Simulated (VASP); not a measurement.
Set up this calculation in VASP 6.6.1, as the native input.

- Task: single point
- Functional: LDA
- Potentials or basis: VASP PAW LDA potentials, release 64 (Zn, S)
- Cutoff: 500 eV
- k mesh: 6 × 6 × 6
- Occupations: gaussian, width 0.02 eV
- Spin: no spin polarisation
- Dipole correction: no
- Further INCAR settings: ALGO = Normal; EDIFF = 1e-06; NBANDS = 16

The structure of ZnS lies in POSCAR:

```
ZnS
1.0
    0.0000000000      2.6475000000      2.6475000000
    2.6475000000      0.0000000000      2.6475000000
    2.6475000000      2.6475000000      0.0000000000
Zn S
1 1
Direct
    0.0000000000      0.0000000000      0.0000000000
    0.2500000000      0.2500000000      0.2500000000
```

The input as run:

INCAR

```
PREC     = Accurate       # precision mode
ENCUT    = 500            # plane-wave cutoff, eV
EDIFF    = 1E-6           # SCF threshold, eV
ISMEAR   = 0              # smearing method
SIGMA    = 0.02           # smearing width, eV
LREAL    = F              # projectors in reciprocal space
LASPH    = T              # aspherical terms in the spheres
NELM     = 120            # most SCF steps
ALGO     = Normal         # electronic algorithm
ISIF     = 2              # what is computed and relaxed
LWAVE    = F              # write WAVECAR
LCHARG   = F              # write CHGCAR
GGA      = CA             # functional
NBANDS   = 16             # bands
GGA_COMPAT= F
```

KPOINTS

```
regular mesh
0
Gamma
  6 6 6
```

Potentials or basis: VASP PAW LDA potentials, release 64 (Zn, S).

The run is started by

```sh
$ cat potpaw_LDA.64/Zn/POTCAR potpaw_LDA.64/S/POTCAR > POTCAR
$ mpirun -np 1 vasp_std > vasp.out
```

It gave:

| Quantity | Value |
| --- | --- |
| Pressure | 0.3 GPa |
| Band gap on the k mesh | 2.16 eV |

It took 8.4 s on 1 thread of Intel Xeon 8481C (shared host), peak memory 0.14 GiB.
